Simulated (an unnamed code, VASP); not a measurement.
# One calculation of MgGe2, two programs

File INCAR:

```
PREC = Accurate
ENCUT = 520
EDIFF = 1E-6
ISMEAR = -1
SIGMA = 0.05
LREAL = F
LASPH = T
NELM = 60
ALGO = Normal
ISIF = 2
LWAVE = F
LCHARG = F
GGA = PS
NBANDS = 39
```

The input KPOINTS:

```
Automatic mesh
0
Gamma
  6 7 4
```

POSCAR

```
MgGe2
1.0
    5.5584819200     -1.9602757000      0.0000000000
    5.4844880800      1.7394163000      0.0000000000
   -3.2176250000      0.0643525000      6.0077740000
Ge Mg
4 2
Direct
    0.5292340000      0.5292340000      0.2936210000
    0.4707660000      0.4707660000      0.7063790000
    0.8803900000      0.8803900000      0.9854400000
    0.1196100000      0.1196100000      0.0145600000
    0.8152860000      0.8152860000      0.3492530000
    0.1847140000      0.1847140000      0.6507470000
```

input.yaml

```yaml
crystal:
  lattice:
    - [5.55848192, -1.9602757, 0.0]
    - [5.48448808, 1.7394163, 0.0]
    - [-3.217625, 0.0643525, 6.007774]
  atoms:
    - { symbol: Ge, position: [0.529234, 0.529234, 0.293621] }
    - { symbol: Ge, position: [0.470766, 0.470766, 0.706379] }
    - { symbol: Ge, position: [0.88039, 0.88039, 0.98544] }
    - { symbol: Ge, position: [0.11961, 0.11961, 0.01456] }
    - { symbol: Mg, position: [0.815286, 0.815286, 0.349253] }
    - { symbol: Mg, position: [0.184714, 0.184714, 0.650747] }
hamiltonian:
  xc: pbesol
  pseudopotentials: { kind: paw }
kpoints:
  mp_grid: { grid: [6, 7, 4] }
  band_path:
    path:
      - [[-0.5, 0.0, 0.0], [0.0, 0.0, 0.0], [0.0, 0.0, 0.5]]
      - [[-0.5, 0.0, 0.5], [0.0, 0.0, 0.0], [0.5, 0.5, -0.5]]
      - [[0.0, 0.5, -0.5], [0.0, 0.0, 0.0], [0.5, 0.5, 0.0]]
      - [[0.0, 0.5, 0.0], [0.0, 0.0, 0.0]]
    npoints: 14
scf:
  occupations: { method: fermi_dirac, width: 0.05 }
  n_extra_bands: 15
output:
  forces: true
  stress: true
  eigenvalues: true
  fatbands: true
  write_density: true
  write_potential: true
  elf: true
  volumetric_format: npy
```

Alike in both runs: functional PBEsol; k mesh 6 × 7 × 4; occupations fermi-dirac, width 0.05 eV; no spin polarisation.

|  | VASP | unnamed code |
| --- | --- | --- |
| version | VASP 6.6.1 | unnamed code |
| potentials or method | VASP PAW PBE potentials, release 64 (Ge_d, Mg) | unnamed-code PAW |
| plane-wave cutoff (eV) | 520 | 420 |
| valence electrons in the cell | 60 | 76 |
| task | single point | band structure |

|  | VASP | unnamed code | unnamed code less VASP |
| --- | --- | --- | --- |
| gap on the k mesh at the Fermi level (eV) | none | none | - |
| pressure (GPa) | -2.8 | -2.7 | +0.06 |
| traceless stress, the component that is largest in VASP (GPa) | -0.78 | -0.78 | -0.002 |
| rms of the force components (eV/Å) | 0.051 | 0.053 | +0.0024 |

VASP's potentials were made for PBE, not for PBEsol. Atom by atom the forces differ by 0.004 eV/Å (rms over components). A gap of «none» marks a metal or a gap that the smearing closes. With one functional, cell and mesh, what is left measures potentials, basis and numerics. VASP's potentials hold 60 valence electrons a cell and the unnamed code's 76, so a difference there can come from the potentials and not from the codes.

How long it took:

|  | VASP | unnamed code |
| --- | --- | --- |
| wall time | not given | 24 s |
| run on | 1 core | 2 threads |
| processor | Intel Xeon 6975P-C (Granite Rapids) | Intel Xeon Platinum 8259CL (Skylake/Cascade Lake) |
| launch command | `mpirun -np 1 vasp_std > vasp.out` | `dft run input.yaml --threads 2 --pin off --max-ram 5632MiB --backend cpu --events-out ev --progress --plain --runs-dir out` |

Each time is that of a single run on a host shared with other jobs, which can slow it. A run may also have computed things that aren't shown. The unnamed code was a development build.
